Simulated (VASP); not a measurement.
Here is a VASP 6.6.1 calculation.

The input INCAR:

```
SYSTEM = BaTiGe
  ALGO = Normal
  EDIFF = 1E-6
  ENCUT = 500
  GGA = PE
  GGA_COMPAT = .FALSE.
  ISIF = 2
  ISMEAR = 1
  LASPH = .TRUE.
  LCHARG = .FALSE.
  LREAL = .FALSE.
  LWAVE = .FALSE.
  NBANDS = 45
  NELM = 120
  PREC = Accurate
  SIGMA = 0.0452
```

Contents of KPOINTS:

```
k-points
0
G
  6 6 4
  0 0 0
```

Contents of POSCAR:

```
BaTiGe
1.0
    4.2386460000      0.0000000000      0.0000000000
    0.0000000000      4.2386460000      0.0000000000
    0.0000000000      0.0000000000      7.9779450000
Ge Ba Ti
2 2 2
Direct
    0.2500000000      0.2500000000      0.1945066464
    0.7500000000      0.7500000000      0.8054933536
    0.2500000000      0.2500000000      0.6345083250
    0.7500000000      0.7500000000      0.3654916750
    0.7500000000      0.2500000000      0.0000000000
    0.2500000000      0.7500000000      0.0000000000
```

Potentials or basis: VASP PAW PBE potentials, release 64 (Ge_d, Ba_sv, Ti_sv).

Launch:

```console
$ cat potpaw_PBE.64/Ge_d/POTCAR potpaw_PBE.64/Ba_sv/POTCAR potpaw_PBE.64/Ti_sv/POTCAR > POTCAR
$ mpirun -np 1 vasp_std > vasp.out
```

Q: What does it give for the pressure?

A: 5.8 GPa.

Q: What does it give for the largest force?

A: 0.050 eV/Å.

Q: Estimate the band gap on the k mesh.

A: Zero (bands 36 and 37 overlap by 0.81 eV).

Stress tensor (GPa, compression positive):
```
5.90 0.00 0.00
0.00 5.90 0.00
0.00 0.00 5.56
```

Caveat: the cell stands under pressure; spin-orbit coupling is left out, which moves the levels of the heavy elements.

The PBE single point behind this (6 atoms in its input) took 3.4 min of wall time on one MPI rank of Intel Xeon 8481C. The host was shared with other jobs, which can slow a run.
